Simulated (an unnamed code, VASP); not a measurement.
**One calculation of Ni, two programs**

```xyz
1
Lattice="-1.4141 1.4141 1.4141 1.4141 -1.4141 1.4141 1.4141 1.4141 -1.4141" Properties=species:S:1:pos:R:3 pbc="T T T"
Ni    0.0000    0.0000    0.0000
```

Alike in both runs: task single point; functional PBE; k mesh 22 × 22 × 22; occupations gaussian, width 0.1 eV; collinear spin.

|  | VASP | unnamed code |
| --- | --- | --- |
| version | VASP 6.6.1 | unnamed code |
| potentials or method | VASP PAW PBE potentials, release 64 (Ni) | scalar-relativistic, plane waves, PAW |
| plane-wave cutoff (eV) | 520 | 420 |
| valence electrons in the cell | 10 | 18 |

|  | VASP | unnamed code | unnamed code less VASP |
| --- | --- | --- | --- |
| gap on the k mesh at the Fermi level (eV) | none | none | - |
| pressure (GPa) | -5.4 | -5.3 | +0.13 |
| net moment per atom (μB) | 0.56 | 0.57 | +0.011 |
| size of the moment on the site where the two differ most (μB) | 0.57 | 0.60 | +0.032 |

Site moments also hang on the region over which each program counts them. A gap of «none» marks a metal or a gap that the smearing closes. VASP's potentials hold 10 valence electrons a cell and the unnamed code's 18, so a difference there can come from the potentials and not from the codes.

How long it took:

|  | VASP | unnamed code |
| --- | --- | --- |
| wall time | not given | 10 s |
| run on | 1 core | 1 thread |
| processor | Intel Xeon 6975P-C (Granite Rapids) | Arm Neoverse V2 |
| launch command | `mpirun -np 1 vasp_std > vasp.out` | `dft run input.yaml --threads 1 --pin off --max-ram 2560MiB --backend cpu --events-out ev --progress --plain --runs-dir out` |

Each time is that of a single run on a host shared with other jobs, which can slow it. A run may also have computed things that aren't shown. The unnamed code was a development build. These times show the scale of the cost.
